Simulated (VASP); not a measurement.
# Ca7F16 (a cell with a defect) in VASP: a series of runs

Runs on Ca7F16 (a cell with a defect). Level: PBEsol. Tasks: single point.

Everything below comes from runs of VASP 6.6.1. Logs are shortened: lines on timing, memory, paths and dates and some standing lists are left out, and cuts for length are marked.

**1. The cell of the first run**

The cell holds a defect, 23 atoms: a = 7.445 Å, b = 7.445 Å, c = 7.445 Å, α = 60.00°, β = 60.00°, γ = 60.00°.

**2. Single point, PBEsol**

File INCAR:

```
SYSTEM = Ca7F16
PREC = Accurate
ENCUT = 520
EDIFF = 1E-6
ISMEAR = 0
SIGMA = 0.05
LREAL = .FALSE.
LASPH = .TRUE.
NELM = 120
ALGO = Normal
ISIF = 2
LWAVE = .FALSE.
LCHARG = .FALSE.
GGA = PS
NBANDS = 108
GGA_COMPAT = .FALSE.
```

File KPOINTS:

```
regular mesh
0
G
  2 2 2
  0 0 0
```

File POSCAR:

```
Ca7F16
1.0
    0.0000000000      5.2645000000      5.2645000000
    5.2645000000      0.0000000000      5.2645000000
    5.2645000000      5.2645000000      0.0000000000
Ca F
7 16
Direct
   -0.0006415614      0.0005722291      0.0051983094
    0.0010609745     -0.0011555703      0.4876644506
    0.0174831418      0.5076675848     -0.0140448286
   -0.0182261373      0.4912452275      0.5119829993
    0.5086615063      0.0181765600     -0.0149114826
    0.4922519707     -0.0175884699      0.5111253680
    0.4983700256      0.5015558932      0.0429474784
    0.1334861810      0.1326703391      0.1101322063
    0.3522884414      0.3524434419      0.4056207617
    0.1162262323      0.1147763320      0.6339661886
    0.3865787824      0.3875881850      0.8797034856
    0.1265385127      0.6260370406      0.1340592649
    0.3710942160      0.8871390445      0.3597630354
    0.1127069997      0.6288302783      0.6181597493
    0.3739142369      0.8733035426      0.8867293190
    0.6250657232      0.1283982335      0.1334026973
    0.8893633773      0.3687517333      0.3602916706
    0.6311947004      0.1105277804      0.6184757337
    0.8714284357      0.3748637098      0.8870202298
    0.6475491500      0.6477411910      0.1103554943
    0.8672181594      0.8663981385      0.3763776237
    0.6123460917      0.6133611929      0.6539228797
    0.8851641181      0.8837166872      0.8651204293
```

Potentials or basis: VASP PAW PBE potentials, release 64 (Ca_sv, F).

Launch:

```sh
cat potpaw_PBE.64/Ca_sv/POTCAR potpaw_PBE.64/F/POTCAR > POTCAR
mpirun -np 1 vasp_std > vasp.out
```

OUTCAR:

```text
SYSTEM = Ca7F16
   PREC = Accurate
   ENCUT = 520
   EDIFF = 1E-6
   ISMEAR = 0
   LREAL = .FALSE.
   LASPH = .TRUE.
   NELM = 120
   ISIF = 2
   GGA = PS

 ion  position               nearest neighbor table
   1  0.999  0.001  0.005-  23 2.26  10 2.26   8 2.26  21 2.26  16 2.28  19 2.28  12 2.28  15 2.28

   2  0.001  0.999  0.488-  18 2.25  17 2.25  14 2.25  13 2.25   8 2.30  21 2.30  10 2.30  23 2.30

   3  0.017  0.508  0.986-  14 2.25  11 2.25  20 2.25  17 2.28   8 2.28  23 2.29  12 2.29  19 2.30

   4  0.982  0.491  0.512-  17 2.24  22 2.25   9 2.26  14 2.28  21 2.28  19 2.28  10 2.29  12 2.30

   5  0.509  0.018  0.985-  18 2.24  11 2.25  20 2.26  13 2.28   8 2.28  16 2.28  23 2.29  15 2.30

   6  0.492  0.982  0.511-  13 2.25  22 2.25   9 2.25  18 2.28  21 2.28  10 2.29  15 2.29  16 2.30

   7  0.498  0.502  0.043-   9 2.23  20 2.23  15 2.27  12 2.27  19 2.28  16 2.28  11 2.37  22 2.37

   8  0.133  0.133  0.110-   1 2.26   3 2.28   5 2.28   2 2.30
   9  0.352  0.352  0.406-   7 2.23   6 2.25   4 2.26
  10  0.116  0.115  0.634-   1 2.26   6 2.29   4 2.29   2 2.30
  11  0.387  0.388  0.880-   3 2.25   5 2.25   7 2.37
  12  0.127  0.626  0.134-   7 2.27   1 2.28   3 2.29   4 2.30
  13  0.371  0.887  0.360-   6 2.25   2 2.25   5 2.28
  14  0.113  0.629  0.618-   3 2.25   2 2.25   4 2.28
  15  0.374  0.873  0.887-   7 2.27   1 2.28   6 2.29   5 2.30
  16  0.625  0.128  0.133-   1 2.28   7 2.28   5 2.28   6 2.30
  17  0.889  0.369  0.360-   4 2.24   2 2.25   3 2.28
  18  0.631  0.111  0.618-   5 2.24   2 2.25   6 2.28
  19  0.871  0.375  0.887-   1 2.28   7 2.28   4 2.28   3 2.30
  20  0.648  0.648  0.110-   7 2.23   3 2.25   5 2.26
  21  0.867  0.866  0.376-   1 2.26   6 2.28   4 2.28   2 2.30
  22  0.612  0.613  0.654-   6 2.25   4 2.25   7 2.37
  23  0.885  0.884  0.865-   1 2.26   3 2.29   5 2.29   2 2.30

  LATTYP: Found a face centered cubic cell.
 ALAT       =    10.5290000000

  Lattice vectors:

 A1 = (   0.0000000000,   5.2645000000,   5.2645000000)
 A2 = (   5.2645000000,   0.0000000000,   5.2645000000)
 A3 = (   5.2645000000,   5.2645000000,   0.0000000000)

Analysis of symmetry for initial positions (statically):
=====================================================================
 Subroutine PRICEL returns:
 Original cell was already a primitive cell.

 Routine SETGRP: Setting up the symmetry group for a
 face centered cubic supercell.

 Subroutine GETGRP returns: Found  1 space group operations
 (whereof  1 operations were pure point group operations)
 out of a pool of 48 trial point group operations.

The static configuration has the point symmetry C_1 .

Analysis of symmetry for dynamics (positions and initial velocities):
=====================================================================
 Subroutine PRICEL returns:
 Original cell was already a primitive cell.

 Routine SETGRP: Setting up the symmetry group for a
 face centered cubic supercell.

 Subroutine GETGRP returns: Found  1 space group operations
 (whereof  1 operations were pure point group operations)
 out of a pool of 48 trial point group operations.

The dynamic configuration has the point symmetry C_1 .

 Subroutine INISYM returns: Found  1 space group operations
 (whereof  1 operations are pure point group operations),
 and found     1 'primitive' translations

----------------------------------------------------------------------------------------

                                     Primitive cell

  volume of cell :     291.8108

  direct lattice vectors                    reciprocal lattice vectors
     0.000000000  5.264500000  5.264500000    -0.094975781  0.094975781  0.094975781
     5.264500000  0.000000000  5.264500000     0.094975781 -0.094975781  0.094975781
     5.264500000  5.264500000  0.000000000     0.094975781  0.094975781 -0.094975781

  length of vectors
     7.445127299  7.445127299  7.445127299     0.164502878  0.164502878  0.164502878

  position of ions in fractional coordinates (direct lattice)
     0.999358439  0.000572229  0.005198309
     0.001060974  0.998844430  0.487664451
     0.017483142  0.507667585  0.985955171
     0.981773863  0.491245228  0.511982999
     0.508661506  0.018176560  0.985088517
     0.492251971  0.982411530  0.511125368
[... 15 lines left out ...]
     0.612346092  0.613361193  0.653922880
     0.885164118  0.883716687  0.865120429

  ion indices of the primitive-cell ions
   primitive index   ion index
                 1           1
                 2           2
                 3           3
                 4           4
                 5           5
                 6           6
[... 15 lines left out ...]
                22          22
                23          23

----------------------------------------------------------------------------------------

 KPOINTS: regular mesh

Automatic generation of k-mesh.
 Grid dimensions read from file:
 generate k-points for:    2    2    2

 Generating k-lattice:

  Cartesian coordinates                     Fractional coordinates (reciprocal lattice)
    -0.047487891  0.047487891  0.047487891     0.500000000  0.000000000  0.000000000
     0.047487891 -0.047487891  0.047487891     0.000000000  0.500000000  0.000000000
     0.047487891  0.047487891 -0.047487891     0.000000000  0.000000000  0.500000000

  Length of vectors
     0.082251439  0.082251439  0.082251439

  Shift w.r.t. Gamma in fractional coordinates (k-lattice)
     0.000000000  0.000000000  0.000000000

 Subroutine IBZKPT returns following result:
 ===========================================

 Found      8 irreducible k-points:

 Following reciprocal coordinates:
            Coordinates               Weight
  0.000000  0.000000  0.000000      1.000000
  0.500000  0.000000  0.000000      1.000000
  0.000000  0.500000  0.000000      1.000000
  0.000000  0.000000  0.500000      1.000000
  0.500000  0.500000  0.500000      1.000000
  0.500000  0.500000  0.000000      1.000000
  0.000000  0.500000  0.500000      1.000000
  0.500000  0.000000  0.500000      1.000000
   k-points           NKPTS =      8   k-points in BZ     NKDIM =      8   number of bands    NBANDS=    108
   number of dos      NEDOS =    301   number of ions     NIONS =     23
   total plane-waves  NPLWV = 175616
   dimension x,y,z NGX =    56 NGY =   56 NGZ =   56
   dimension x,y,z NGXF=   112 NGYF=  112 NGZF=  112
   ions per type =               7  16
   NGX,Y,Z   is equivalent  to a cutoff of  12.50, 12.50, 12.50 a.u.
   NGXF,Y,Z  is equivalent  to a cutoff of  25.01, 25.01, 25.01 a.u.
 SYSTEM =  Ca7F16
   PREC   = accura    normal or accurate (medium, high low for compatibility)
   ISTART =      0    job   : 0-new  1-cont  2-samecut
   ICHARG =      2    charge: 1-file 2-atom 10-const
   ISPIN  =      1    spin polarized calculation?
   LNONCOLLINEAR =      F non collinear calculations
   LSORBIT =      F    spin-orbit coupling
   LASPH  =      T    aspherical Exc in radial PAW
   ENCUT  =  520.0 eV  38.22 Ry    6.18 a.u.  13.84 13.84 13.84*2*pi/ulx,y,z
   NELM   =    120;   NELMIN=  2; NELMDL= -5     # of ELM steps
   EDIFF  = 0.1E-05   stopping-criterion for ELM
   LREAL  =      F    real-space projection
   EDIFFG = 0.1E-04   stopping-criterion for IOM
   NSW    =      0    number of steps for IOM
   IBRION =     -1    ionic relax: 0-MD 1-quasi-New 2-CG
   NFREE  =      0    steps in history (QN), initial steepest desc. (CG)
   ISIF   =      2    stress and relaxation
   ISYM   =      2    0-nonsym 1-usesym 2-fastsym
   POTIM  = 0.5000    time-step for ionic-motion
   TEBEG  =    0.0;   TEEND  =   0.0 temperature during run
   PSTRESS=    0.0 pullay stress
   NELECT =     182.0000    total number of electrons
   NUPDOWN=      -1.0000    fix difference up-down
   EMIN   =  10.00;   EMAX   =-10.00  energy-range for DOS
   EFERMI =   0.00;   METHOD = LEGACY
   ISMEAR =     0;   SIGMA  =   0.05  broadening in eV -4-tet -1-fermi 0-gaus
   EFERMI_NEDOS =   21; number of points for ismear=-14 and -15
   IALGO  =     38    algorithm
   IMIX   =      4    mixing-type and parameters
     AMIX     =   0.40;   BMIX     =  1.00
     AMIX_MAG =   1.60;   BMIX_MAG =  1.00
  volume/ion in A,a.u.               =      12.69        85.62
  Fermi-wavevector in a.u.,A,eV,Ry     =   1.398722  2.643202 26.618765  1.956424
  Thomas-Fermi vector in A             =   2.521852
   LORBIT       =      0    0 simple, 1 ext, 2 COOP (PROOUT), +10 PAW based schemes
   GGA     = PS    functional components
   LHFCALC =     F    Hartree Fock is set to
   AEXX    =    0.0000 exact exchange contribution
   IVDW    =     0    specifies the selected vdW correction
   LEPSILON=     F    determine dielectric tensor
   LRPA    =     F    only Hartree local field effects (RPA)
 non-spin polarized calculation
 Gauss-broadening in eV      SIGMA  =   0.05
  energy-cutoff  :      520.00
  volume of cell :      291.81
 maximum number of plane-waves:      7880
 NGX is ok and might be reduce to    56

 number of electron     182.0000017 magnetization

 Free energy of the ion-electron system (eV)
  ---------------------------------------------------
  ext. energy  EPLUGINS =         0.00000000
  ---------------------------------------------------
  free energy    TOTEN  =      -125.97705988 eV

  energy without entropy =     -125.94265302  energy(sigma->0) =     -125.95985645

 E-fermi :  -1.2392     XC(G=0): -10.0849

 val. band max:       -1.2433310271   @ k =   0.0000   0.0000   0.0000
 cond. band min:      -1.2373770222   @ k =   0.5000   0.0000   0.5000
 fundamental gap:      0.0059540049
 Fermi energy:        -1.2392471779

 k-point     1 :       0.0000    0.0000    0.0000
  band No.  band energies     occupation
      1     -36.6586      2.00000
      2     -36.5455      2.00000
      3     -36.4440      2.00000
      4     -36.4150      2.00000
      5     -36.4113      2.00000
      6     -36.3995      2.00000
[... 95 lines left out ...]
    102       8.6770      0.00000
    103       8.7145      0.00000

 k-point     2 :       0.5000    0.0000    0.0000
  band No.  band energies     occupation
      1     -36.6559      2.00000
      2     -36.5454      2.00000
      3     -36.4340      2.00000
      4     -36.4225      2.00000
      5     -36.4049      2.00000
      6     -36.4023      2.00000
[... 625 lines left out ...]
    102       8.6552      0.00000
    103       8.6763      0.00000

 k-point     8 :       0.5000    0.0000    0.5000
  band No.  band energies     occupation
      1     -36.6553      2.00000
      2     -36.5453      2.00000
      3     -36.4295      2.00000
      4     -36.4156      2.00000
      5     -36.4113      2.00000
      6     -36.4110      2.00000
[... 95 lines left out ...]
    102       8.6569      0.00000
    103       8.6738      0.00000
 [bands above 103 left out]

------------------------ aborting loop because EDIFF is reached ----------------------------------------

  FORCE on cell =-STRESS in cart. coord.  units (eV):
  Direction    XX          YY          ZZ          XY          YZ          ZX
  --------------------------------------------------------------------------------------
  -------------------------------------------------------------------------------------
  Total       15.9307429     15.9717282     15.5765146     -1.0952844     -0.0009741     -0.0003745
  in kB       87.4672003     87.6922284     85.5223216     -6.0136218     -0.0053482     -0.0020560
  external PRESSURE =      86.8939168 kB  Pullay stress =       0.0000000 kB

 VOLUME and BASIS-vectors are now :
 -----------------------------------------------------------------------------
  energy-cutoff  :      520.00
  volume of cell :      291.81
      direct lattice vectors                 reciprocal lattice vectors
     0.000000000  5.264500000  5.264500000    -0.094975781  0.094975781  0.094975781
     5.264500000  0.000000000  5.264500000     0.094975781 -0.094975781  0.094975781
     5.264500000  5.264500000  0.000000000     0.094975781  0.094975781 -0.094975781

 POSITION                                       TOTAL-FORCE (eV/Angst)
 -----------------------------------------------------------------------------------
      0.03038      5.28849      5.26414        -0.033491     -0.013566      0.000665
      7.82573      2.57290      5.26400         0.051683      0.056580     -0.000520
      7.86318      5.28260      2.76466         0.046931     -0.010248     -0.073226
      5.28149      7.86388      7.75471        -0.007940      0.042788      0.092362
      5.28169      7.86385      2.77354        -0.010237      0.040465     -0.092600
      7.86273      5.28228      7.76337         0.050402     -0.008791      0.074031
[... 15 lines left out ...]
      6.67162      6.66627      6.45274         0.041577      0.049982      0.065283
      9.20675      9.21437      9.31227         0.018073     -0.000971     -0.087627
 -----------------------------------------------------------------------------------
    total drift:                               -0.003279     -0.003127     -0.000044

  FREE ENERGIE OF THE ION-ELECTRON SYSTEM (eV)
  ---------------------------------------------------
  free  energy   TOTEN  =      -125.9770598792 eV

  energy  without entropy=     -125.9426530202  energy(sigma->0) =     -125.95985645
```

Wall time 25 min (1 thread of AMD EPYC 9755, shared host); peak memory 0.48 GiB.

What came out:

```
Free energy            : -125.9771 eV
Pressure               : 8.7 GPa
Largest force          : 0.436 eV/Å
Band gap on the k mesh : zero (bands 91 and 92 overlap by 0.08 eV)
```

Forces in eV/Å, atoms in the order of the input:
```
Ca  -0.033 -0.014  0.001
Ca   0.052  0.057 -0.001
Ca   0.047 -0.010 -0.073
Ca  -0.008  0.043  0.092
Ca  -0.010  0.040 -0.093
Ca   0.050 -0.009  0.074
Ca  -0.340 -0.273  0.001
F    0.033  0.022 -0.061
F   -0.019 -0.027  0.240
F    0.021  0.002  0.088
F    0.043  0.049 -0.066
F   -0.007 -0.051 -0.014
F    0.045  0.060 -0.003
F    0.044  0.060  0.002
F   -0.005 -0.054  0.016
F   -0.054  0.009 -0.016
F    0.062  0.021 -0.021
F    0.062  0.020  0.019
F   -0.056  0.010  0.018
F   -0.020 -0.028 -0.245
F    0.034  0.023  0.063
F    0.042  0.050  0.065
F    0.018 -0.001 -0.088
```

Stress tensor (GPa, compression positive):
```
 8.75 -0.60  0.00
-0.60  8.77  0.00
 0.00  0.00  8.55
```

Levels at points of the mesh, in eV from the Fermi level:
| k point | band 88 | band 89 | band 90 | band 91 | band 92 | band 93 | band 94 | band 95 |
| --- | --- | --- | --- | --- | --- | --- | --- | --- |
| (0.00, 0.00, 0.00) | -0.13 | -0.11 | 0.00 | 0.01 | 0.20 | 8.06 | 8.56 | 8.57 |
| (0.50, 0.00, 0.00) | -0.29 | -0.16 | -0.14 | -0.08 | -0.07 | 8.81 | 8.83 | 9.00 |
| (0.00, 0.50, 0.00) | -0.29 | -0.16 | -0.14 | -0.08 | -0.07 | 8.81 | 8.83 | 9.00 |
| (0.00, 0.00, 0.50) | -0.25 | -0.18 | -0.18 | -0.10 | -0.06 | 8.85 | 8.85 | 8.97 |
| (0.50, 0.50, 0.50) | -0.25 | -0.18 | -0.18 | -0.10 | -0.06 | 8.85 | 8.85 | 8.97 |
| (0.50, 0.50, 0.00) | -0.10 | -0.09 | -0.01 | 0.01 | 0.08 | 8.89 | 8.90 | 9.04 |
| (0.00, 0.50, 0.50) | -0.08 | -0.04 | -0.03 | 0.01 | 0.09 | 8.78 | 8.94 | 9.03 |
| (0.50, 0.00, 0.50) | -0.08 | -0.04 | -0.03 | 0.00 | 0.09 | 8.78 | 8.95 | 9.03 |

Caveat: the k points lie up to 0.52 Å⁻¹ apart; the PAW data sets were made with another functional, which shifts forces and pressure a little.

(Continued in part 2 of 2.)

The gap in the log of VASP goes by the Fermi energy; the results here count the filled bands.